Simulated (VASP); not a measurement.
BaHfO3: single point with PBE

BaHfO3:

```
Ba Hf O
1.0
     4.24775    0.00000    0.00000
     0.00000    4.24775    0.00000
     0.00000    0.00000    4.24771
Ba Hf O
1 1 3
Direct
  0.50000 0.50000 0.99798
  0.00000 0.00000 0.49799
  0.00000 0.50000 0.49802
  0.50000 0.00000 0.49802
  0.00000 0.00000 0.99801
```

```
Program                : VASP 6.6.1
Task                   : single point
Functional             : PBE
Potentials or basis    : VASP PAW PBE potentials, release 64 (Ba_sv, Hf_pv, O)
Cutoff                 : 520 eV
k mesh                 : 6 × 6 × 6
Occupations            : gaussian, width 0.01 eV
Spin                   : no spin polarisation
Dipole correction      : no
Further INCAR settings : ALGO = Normal; EDIFF = 1e-07; NBANDS = 27
```

```
Pressure               : -4.9 GPa
Band gap on the k mesh : 3.47 eV (least direct gap 3.74 eV)
```

Levels at points of the mesh, in eV from the valence-band top:
```tsv
k point	band 17	band 18	band 19	band 20	band 21	band 22
(0.00, 0.00, 0.00)	-0.27	-0.27	-0.27	3.47	3.47	3.47
(0.50, 0.00, 0.00)	-1.55	-0.58	-0.58	3.98	6.01	6.01
(0.00, 0.00, 0.50)	-1.55	-0.58	-0.58	3.98	6.01	6.01
(0.50, 0.50, 0.00)	-0.93	-0.93	-0.07	5.92	5.92	6.28
(0.00, 0.50, 0.50)	-0.93	-0.93	-0.07	5.92	5.92	6.28
(0.50, 0.50, 0.50)	0.00	0.00	0.00	5.82	5.82	5.82
```

Wall time 24 s on 1 thread of Intel(R) Xeon(R) 6975P-C (Granite Rapids) (shared host), peak memory 0.23 GiB.

Caveat: the cell stands under tension; spin-orbit coupling is left out, which moves the levels of the heavy elements. A k mesh can miss the band edges.
